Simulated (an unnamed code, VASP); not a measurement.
# SiAsPb: VASP beside the unnamed code

```
CELL_PARAMETERS angstrom
3.60763 0.00000 0.00000
0.00000 3.60763 0.00000
0.00000 0.00000 10.78248
ATOMIC_POSITIONS crystal
Si 0.00000 0.00000 0.00000
Si 0.50000 0.50000 0.00000
As 0.50000 0.00000 0.54181
As 0.00000 0.50000 0.45819
Pb 0.50000 0.00000 0.23788
Pb 0.00000 0.50000 0.76212
```

Alike in both runs: functional PBE; k mesh 5 × 5 × 2; no spin polarisation.

The unnamed code relaxed the structure, and its values are those at the end. VASP's run is a single point on that final structure, the one shown.

```csv
,VASP,unnamed code
version,VASP 6.6.1,unnamed code
potentials or method,"VASP PAW PBE potentials, release 64 (Si, As, Pb_d)",PAW plane waves
plane-wave cutoff (eV),520,420
occupations,"fermi-dirac, width 0.1 eV",fermi-dirac
valence electrons in the cell,46,66
```

The unnamed code gave:

```
gap on the k mesh at the Fermi level (eV) : none
pressure (GPa)                            : 0.0
rms of the force components (eV/Å)        : 0.002
```

**Question.** Estimate VASP's values.

**Answer.** gap on the k mesh at the Fermi level (eV): none; pressure (GPa): 0.0; rms of the force components (eV/Å): 0.004.

A gap of «none» marks a metal or a gap that the smearing closes. VASP's potentials hold 46 valence electrons a cell and the unnamed code's 66, so a difference there can come from the potentials and not from the codes.

Spin-orbit coupling is off throughout.
